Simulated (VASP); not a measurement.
The system is Ga16Bi3As13.

```
Ga As Bi
1.0
    11.57754    0.00000    0.00000
     0.00000   11.57754    0.00000
     0.00000    0.00000   11.57754
Ga As Bi
32 26 6
Cartesian
  11.5690 11.5592 11.5568
  11.5578 0.0239 5.7809
  0.0088 5.7703 11.5691
  11.5728 5.7880 5.7751
  5.7884 0.0157 11.5623
  5.7702 0.0120 5.7958
  5.8157 5.7845 11.5645
  5.8133 5.8119 5.7450
  2.8768 2.9069 0.0295
  2.8990 2.8940 5.8050
  2.9174 8.6866 11.5694
  2.9039 8.6651 5.7933
  8.6813 2.9192 0.0238
  8.7179 2.8914 5.7640
  8.6745 8.7116 11.5629
  8.6854 8.6916 5.7924
  2.9126 11.5772 2.9138
  2.8875 0.0062 8.7013
  2.8864 5.7681 2.8703
  2.8999 5.7873 8.6752
  8.6848 11.5329 2.8830
  8.7158 0.0251 8.7264
  8.6724 5.7934 2.9078
  8.6764 5.8250 8.6784
  0.0198 2.8836 2.8957
  11.5657 2.8913 8.6893
  11.5619 8.7077 2.8809
  0.0064 8.7066 8.6860
  5.8076 2.8664 2.8582
  5.7941 2.8896 8.6716
  5.8270 8.6958 2.9243
  5.8231 8.6832 8.7028
  1.4436 1.4625 1.4447
  1.4706 1.4696 7.2799
  1.4335 7.2344 1.4666
  1.4499 7.2303 7.1985
  7.2246 1.4442 1.4283
  7.2316 1.4713 7.2368
  7.2019 7.2559 1.4584
  7.2470 7.2336 7.2476
  4.3300 4.3442 1.4879
  4.3626 4.3480 7.2621
  4.3204 10.1237 1.4427
  4.3300 10.1601 7.2346
  10.1230 4.3105 1.4404
  10.1252 4.3331 7.2574
  10.1411 10.1224 7.2094
  4.3249 1.4554 10.1507
  4.3179 7.2217 4.3176
  10.1324 1.4560 10.1345
  10.1552 7.2147 4.3372
  1.4305 4.3474 4.3174
  1.4611 10.1273 4.3288
  1.4340 10.1320 10.1295
  7.2237 4.3439 4.3091
  7.2442 4.3534 10.1633
  7.2476 10.1360 4.3803
  7.2704 10.1272 10.1140
  10.1594 10.1625 1.4296
  4.3212 1.4612 4.3355
  4.3636 7.2201 10.1292
  10.1313 1.4386 4.3540
  10.1415 7.2763 10.1305
  1.5011 4.3349 10.1547
```

| Property | Result |
| --- | --- |
| Program | VASP 6.6.1 |
| Task | relaxation of volume and atoms at fixed shape |
| Functional | PBEsol |
| Potentials or basis | VASP PAW PBE potentials, release 64 (Ga_d, As, Bi_d) |
| Cutoff | 500 eV |
| k mesh | 1 × 1 × 1, shifted |
| Occupations | fermi-dirac, width 0.05 eV |
| Spin | no spin polarisation |

At the start: pressure 0.8 GPa; volume 24.25 Å³/atom.

Problem. How do energy, volume and symmetry change on relaxing?

Solution. Over 18 steps the energy falls by 60.2 meV/atom and the volume is 24.19 Å³/atom (-0.3 %); space group P1 (No. 1, to 0.1 Å) before and after.

Step by step:
```csv
step,energy change (eV),largest force (eV/Å),pressure (GPa),volume (Å³)
1,0.0000,2.5708,0.76,1551.85
2,-2.8695,0.9526,-0.87,1577.93
3,-3.1638,0.7720,-1.44,1590.43
4,-3.6245,0.4921,0.43,1539.61
5,-3.6257,0.4845,0.55,1536.71
6,-3.7797,0.2211,0.19,1544.33
7,-3.8071,0.1965,-0.02,1549.09
8,-3.8321,0.0849,-0.04,1549.36
9,-3.8352,0.0925,-0.05,1549.49
10,-3.8422,0.0504,0.04,1547.18
11,-3.8441,0.0627,0.16,1544.27
12,-3.8476,0.0606,0.06,1546.60
13,-3.8483,0.0615,0.02,1547.82
14,-3.8483,0.0619,0.00,1548.18
15,-3.8504,0.0350,-0.01,1548.44
16,-3.8514,0.0351,-0.02,1548.76
17,-3.8514,0.0384,-0.03,1548.81
18,-3.8521,0.0267,0.01,1547.87
```

Final structure:
```
Ga As Bi
1.0
    11.56764    0.00000    0.00000
     0.00000   11.56764    0.00000
     0.00000    0.00000   11.56764
Ga As Bi
32 26 6
Direct
  0.00699 0.01136 0.98889
  0.00969 0.99184 0.50650
  0.00043 0.50210 0.01759
  0.99710 0.50020 0.49925
  0.49824 0.00035 0.99785
  0.50715 0.99349 0.50936
  0.50827 0.49124 0.00753
  0.49929 0.50218 0.49636
  0.26374 0.24129 0.00810
  0.24153 0.25779 0.50744
  0.24187 0.75782 0.00772
  0.25502 0.75030 0.49785
  0.75265 0.24879 0.99854
  0.73997 0.25845 0.50671
  0.72885 0.75063 0.99882
  0.75317 0.74866 0.49915
  0.24221 0.99037 0.24368
  0.25446 0.00219 0.75053
  0.25417 0.50020 0.25305
  0.25092 0.50209 0.73131
  0.73123 0.99998 0.25050
  0.75209 0.00126 0.75133
  0.75131 0.50195 0.25321
  0.74157 0.49198 0.74168
  0.00878 0.25708 0.24332
  0.98837 0.24265 0.74053
  0.00679 0.74081 0.26290
  0.00969 0.75820 0.74211
  0.50903 0.25884 0.24427
  0.49838 0.24903 0.75214
  0.49683 0.74860 0.25231
  0.50880 0.75817 0.74121
  0.12868 0.12453 0.12297
  0.12490 0.12374 0.62793
  0.12871 0.62542 0.13396
  0.12544 0.62817 0.61573
  0.62216 0.12746 0.11978
  0.62499 0.12599 0.63015
  0.62176 0.62311 0.13062
  0.62535 0.62490 0.61962
  0.37824 0.37568 0.12797
  0.37885 0.37505 0.62118
  0.37551 0.87471 0.12497
  0.37557 0.87510 0.62527
  0.87261 0.37512 0.12856
  0.87159 0.37521 0.62184
  0.87594 0.87562 0.62481
  0.37810 0.12303 0.87480
  0.37546 0.62500 0.37515
  0.87303 0.12600 0.87179
  0.87475 0.62253 0.37788
  0.12484 0.37992 0.37567
  0.12833 0.87046 0.37753
  0.12851 0.88068 0.87254
  0.62507 0.38029 0.37515
  0.62564 0.37038 0.87498
  0.62207 0.86985 0.37856
  0.62213 0.88087 0.87153
  0.87643 0.87459 0.12450
  0.37488 0.12513 0.37502
  0.37765 0.62708 0.87558
  0.87493 0.12627 0.37717
  0.87274 0.62630 0.87299
  0.12639 0.37095 0.87466
```

Caveat: the PAW data sets were made with another functional, which shifts forces and pressure a little.

The PBEsol cell relaxation behind this (64 atoms in its input) took 48 min of wall time on 4 MPI ranks of AMD EPYC 9R45 (Zen 5). The command was `mpirun -np 4 vasp_std > vasp.out`. The host was shared, so the time is rough.
